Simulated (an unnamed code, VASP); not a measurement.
## Two plane-wave programs on ZrO2

Contents of POSCAR:

```
ZrO2
1.0
   -1.9799692542      1.9799692542      5.1795826339
    1.9799692542     -1.9799692542      5.1795826339
    1.9799692542      1.9799692542     -5.1795826339
Zr O
2 4
Direct
    0.0000000000      0.0000000000      0.0000000000
    0.7500000000      0.2500000000      0.5000000000
    0.7955846866      0.7955846866      0.0000000000
    0.2044153134      0.2044153134      0.0000000000
    0.9544153134      0.4544153134      0.5000000000
    0.5455846866      0.0455846866      0.5000000000
```

Contents of INCAR.step1:

```
PREC = Accurate ; ENCUT = 660
ISMEAR = 0 ; SIGMA = 0.02
LREAL = False ; LASPH = True
NELM = 120 ; NBANDS = 33
GGA = PE ; ALGO = Normal
EDIFF = 1E-5 ; LWAVE = True
LCHARG = False ; GGA_COMPAT = False
```

File INCAR.step2:

```
PREC = Accurate ; ENCUT = 660
EDIFF = 1E-6 ; ISMEAR = 0
SIGMA = 0.02 ; LREAL = False
LASPH = True ; NELM = 120
ALGO = Normal ; ISIF = 2
LWAVE = False ; LCHARG = False
METAGGA = R2SCAN ; LMIXTAU = True
NBANDS = 33 ; ISTART = 1
GGA_COMPAT = False
```

The input KPOINTS:

```
regular mesh
0
Gamma
  8 8 8
```

Input for the unnamed code:

```yaml
crystal:
  lattice:
    - [-1.9799692542, 1.9799692542, 5.1795826339]
    - [1.9799692542, -1.9799692542, 5.1795826339]
    - [1.9799692542, 1.9799692542, -5.1795826339]
  atoms:
    - { symbol: Zr, position: [0.0, 0.0, 0.0] }
    - { symbol: Zr, position: [0.75, 0.25, 0.5] }
    - { symbol: O, position: [0.7955846866, 0.7955846866, 0.0] }
    - { symbol: O, position: [0.2044153134, 0.2044153134, 0.0] }
    - { symbol: O, position: [0.9544153134, 0.4544153134, 0.5] }
    - { symbol: O, position: [0.5455846866, 0.0455846866, 0.5] }
basis:
  ecutwfc: 500
kpoints:
  mp_grid: { grid: [8, 8, 8] }
  band_path: { path: [VBM, CBM], npoints: 2 }
hamiltonian:
  xc: r2scan
scf:
  occupations: { method: gaussian, width: 0.02 }
output:
  forces: true
  stress: true
  eigenvalues: true
checkpoint:
  read: start.run
  write: ck
  compress: false
  write_wavefunctions: false
  write_every: 100000
```

Alike in both runs: task single point; functional r2SCAN; k mesh 8 × 8 × 8; occupations gaussian, width 0.02 eV; no spin polarisation.

```csv
,VASP,unnamed code
version,VASP 6.6.1,unnamed code
potentials or method,"VASP PAW PBE potentials, release 64 (Zr_sv, O), cutoff 660 eV","scalar-relativistic, plane waves, PAW"
valence electrons in the cell,48,48
```

|  | VASP | unnamed code | unnamed code less VASP |
| --- | --- | --- | --- |
| gap on the k mesh at the Fermi level (eV) | 4.56 | 4.57 | +0.009 |
| least direct gap on the mesh (eV) | 4.78 | 4.79 | +0.007 |
| pressure (GPa) | 12.2 | 12.0 | -0.18 |
| traceless stress, the component that is largest in VASP (GPa) | 0.06 | 0.00 | -0.054 |

VASP's potentials were made for PBE, not for r2SCAN.

Cost of the runs:

|  | unnamed code | VASP |
| --- | --- | --- |
| wall time | 51 s | not given |
| run on | 1 thread | 1 core |
| processor | Intel Xeon at 2.5 GHz (Skylake/Cascade Lake) | Intel Xeon 8259CL |
| launch command | `dft run input.yaml --threads 1 --pin off --max-ram 2560MiB --backend cpu --events-out ev --progress --plain --runs-dir out` | `mpirun -np 1 vasp_std > vasp.out` |

Each time is that of a single run on a host shared with other jobs, which can slow it. A run may also have computed things that aren't shown. The unnamed code was a development build.
